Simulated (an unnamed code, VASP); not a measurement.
**One calculation of Mg2Be, two programs**

```
CELL_PARAMETERS angstrom
5.29156 0.00000 0.00000
0.00000 5.29156 0.00000
0.00000 0.00000 3.40830
ATOMIC_POSITIONS crystal
Mg 0.30600 0.30600 0.00000
Mg 0.19400 0.80600 0.50000
Mg 0.69400 0.69400 0.00000
Mg 0.80600 0.19400 0.50000
Be 0.00000 0.00000 0.00000
Be 0.50000 0.50000 0.50000
```

Alike in both runs: task relaxation of cell and atoms; functional PBE; k mesh 4 × 4 × 6; occupations gaussian, width 0.1 eV; no spin polarisation.

|  | VASP | unnamed code |
| --- | --- | --- |
| version | VASP 6.6.1 | unnamed code |
| potentials or method | VASP PAW PBE potentials, release 64 (Mg, Be) | scalar-relativistic, plane waves, PAW |
| plane-wave cutoff (eV) | 600 | 420 |
| valence electrons in the cell | 12 | 44 |

|  | VASP | unnamed code | unnamed code less VASP |
| --- | --- | --- | --- |
| gap on the k mesh at the Fermi level, each at its own relaxed structure (eV) | none | none | - |
| relaxed volume (Å³/atom) | 20.58 | 20.63 | +0.051 |
| relaxed length of the cell vector where the two differ most in proportion (Å) | 2.870 | 2.862 | -0.0081 |

A gap of «none» marks a metal or a gap that the smearing closes. VASP's potentials hold 12 valence electrons a cell and the unnamed code's 44, so a difference there can come from the potentials and not from the codes.

Noted on VASP's run: the volume moved by over 15 %.

Cost of the runs:

- unnamed code: 46 s of wall time on 1 thread of an Arm Neoverse V2, started by `dft run input.yaml --threads 1 --pin off --max-ram 2560MiB --backend cpu --events-out ev --progress --plain --runs-dir out`.

Each run was timed once on a shared host, so it is rough. The unnamed code's time covers its whole relaxation, of 13 steps. The unnamed code was a development build.
